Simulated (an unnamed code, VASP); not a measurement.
## Two plane-wave programs on Re4RuW

The input INCAR:

```
PREC = Accurate ; ENCUT = 600
EDIFF = 1E-6 ; ISMEAR = 0
SIGMA = 0.1 ; LREAL = F
LASPH = T ; NELM = 100
ALGO = Normal ; ISIF = 3
LWAVE = F ; LCHARG = F
GGA = PE ; IBRION = 2
NSW = 90 ; EDIFFG = -0.04
```

KPOINTS

```
regular mesh
0
Gamma
  6 6 4
```

Contents of POSCAR:

```
Re4RuW
1.0
    4.3713488550      0.0000000000      0.0000000000
   -2.1856744275      3.7856991573      0.0000000000
    0.0000000000      0.0000000000      5.5740471540
Re Ru W
4 1 1
Direct
    0.3333333333      0.6666666667      0.2392365577
    0.3333333333      0.6666666667      0.7607634423
    0.6666666667      0.3333333333      0.7607634423
    0.6666666667      0.3333333333      0.2392365577
    0.0000000000      0.0000000000      0.5000000000
    0.0000000000      0.0000000000      0.0000000000
```

Input for the unnamed code:

```yaml
crystal:
  lattice:
    - [4.371348855, 0.0, 0.0]
    - [-2.1856744275, 3.7856991573, 0.0]
    - [0.0, 0.0, 5.574047154]
  atoms:
    - { symbol: Re, position: [0.3333333333, 0.6666666667, 0.2392365577] }
    - { symbol: Re, position: [0.3333333333, 0.6666666667, 0.7607634423] }
    - { symbol: Re, position: [0.6666666667, 0.3333333333, 0.7607634423] }
    - { symbol: Re, position: [0.6666666667, 0.3333333333, 0.2392365577] }
    - { symbol: Ru, position: [0.0, 0.0, 0.5] }
    - { symbol: W, position: [0.0, 0.0, 0.0] }
basis:
  ecutwfc: 420
kpoints:
  mp_grid: { grid: [6, 6, 4] }
hamiltonian:
  xc: pbe
scf:
  occupations: { method: gaussian, width: 0.1 }
  lower_state_search: "off"
output:
  forces: true
  stress: true
  eigenvalues: true
relax:
  adjacent_minimum: "off"
  f_tol: 0.04
  max_steps: 70
  cell: { stress_tol: 0.4 }
```

Alike in both runs: task relaxation of cell and atoms; functional PBE; k mesh 6 × 6 × 4; occupations gaussian, width 0.1 eV; no spin polarisation.

|  | VASP | unnamed code |
| --- | --- | --- |
| version | VASP 6.6.1 | unnamed code |
| potentials or method | VASP PAW PBE potentials, release 64 (Re, Ru_pv, W_sv) | scalar-relativistic, plane waves, PAW |
| plane-wave cutoff (eV) | 600 | 420 |
| valence electrons in the cell | 56 | 90 |

|  | VASP | unnamed code | unnamed code less VASP |
| --- | --- | --- | --- |
| gap on the k mesh at the Fermi level, each at its own relaxed structure (eV) | none | none | - |
| relaxed volume (Å³/atom) | 15.26 | 15.27 | +0.015 |
| relaxed length of the cell vector where the two differ most in proportion (Å) | 4.386 | 4.390 | +0.0039 |

A gap of «none» marks a metal or a gap that the smearing closes. VASP's potentials hold 56 valence electrons a cell and the unnamed code's 90, so a difference there can come from the potentials and not from the codes.

Neither program's run includes spin-orbit coupling.

Time and hardware:

- unnamed code: 27 s of wall time on 1 thread of an AMD EPYC 7B13 (Zen 3), started by `dft run input.yaml --threads 1 --pin off --max-ram 2560MiB --backend cpu --events-out ev --progress --plain --runs-dir out`.

Each run was timed once on a shared host, so it is rough. The unnamed code's time covers its whole relaxation, of 6 steps. The unnamed code was a development build.
